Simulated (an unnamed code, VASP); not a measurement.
# GaSb: VASP beside the unnamed code

Contents of INCAR:

```
PREC = Accurate ; ENCUT = 520
EDIFF = 1E-7 ; ISMEAR = 0
SIGMA = 0.15 ; LREAL = False
LASPH = True ; NELM = 60
ALGO = Fast ; ISIF = 2
LWAVE = False ; LCHARG = True
GGA = PS ; LELF = True
LVHAR = True ; NBANDS = 16
```

Contents of KPOINTS:

```
Automatic mesh
0
Gamma
  18 18 18
```

POSCAR

```
GaSb
1.0
    0.0000000000      3.3993706835      3.0556140975
    3.0556140975      0.0000000000      3.0556140975
    3.0556140975      3.3993706835      0.0000000000
Ga Sb
1 1
Direct
    0.0000000000      0.0000000000      0.0000000000
    0.7500000000      0.7500000000      0.7500000000
```

Input for the unnamed code:

```yaml
crystal:
  lattice:
    - [0.0, 3.3993706835, 3.0556140975]
    - [3.0556140975, 0.0, 3.0556140975]
    - [3.0556140975, 3.3993706835, 0.0]
  atoms:
    - { symbol: Ga, position: [0.0, 0.0, 0.0] }
    - { symbol: Sb, position: [0.75, 0.75, 0.75] }
basis:
  ecutwfc: 420
kpoints:
  mp_grid: { grid: [18, 18, 18] }
hamiltonian:
  xc: pbesol
scf:
  occupations: { method: gaussian, width: 0.15 }
output:
  forces: true
  stress: true
  eigenvalues: true
```

Change from the starting cell: strain +0.1125 x Voigt [0, 1, 0, 0, 0, 0], atoms carried along.

Alike in both runs: task single point; functional PBEsol; k mesh 18 × 18 × 18; occupations gaussian, width 0.15 eV; no spin polarisation.

|  | VASP | unnamed code |
| --- | --- | --- |
| version | VASP 6.6.1 | unnamed code |
| potentials or method | VASP PAW PBE potentials, release 64 (Ga_d, Sb) | scalar-relativistic, plane waves, PAW |
| plane-wave cutoff (eV) | 520 | 420 |
| valence electrons in the cell | 18 | 28 |

```csv
,VASP,unnamed code,unnamed code less VASP
gap on the k mesh at the Fermi level (eV),none,none,-
pressure (GPa),-4.2,-4.2,-0.02
"traceless stress, the component that is largest in VASP (GPa)",-3.31,-3.31,-0.001
```

VASP's potentials were made for PBE, not for PBEsol. A gap of «none» marks a metal or a gap that the smearing closes. VASP's potentials hold 18 valence electrons a cell and the unnamed code's 28, so a difference there can come from the potentials and not from the codes.

Neither program's run includes spin-orbit coupling.

Run times:

|  | VASP | unnamed code |
| --- | --- | --- |
| wall time | not given | 52 s |
| run on | 1 core | 1 thread |
| processor | virtual AMD Turin | Arm Neoverse V1 |
| launch command | `mpirun -np 1 vasp_std > vasp.out` | `dft run input.yaml --threads 1 --pin off --max-ram 2560MiB --backend cpu --events-out ev --progress --plain --runs-dir out` |

Each run was timed once on a host shared with other jobs, which can slow it. A run may also have computed things that aren't shown. The unnamed code was a development build.
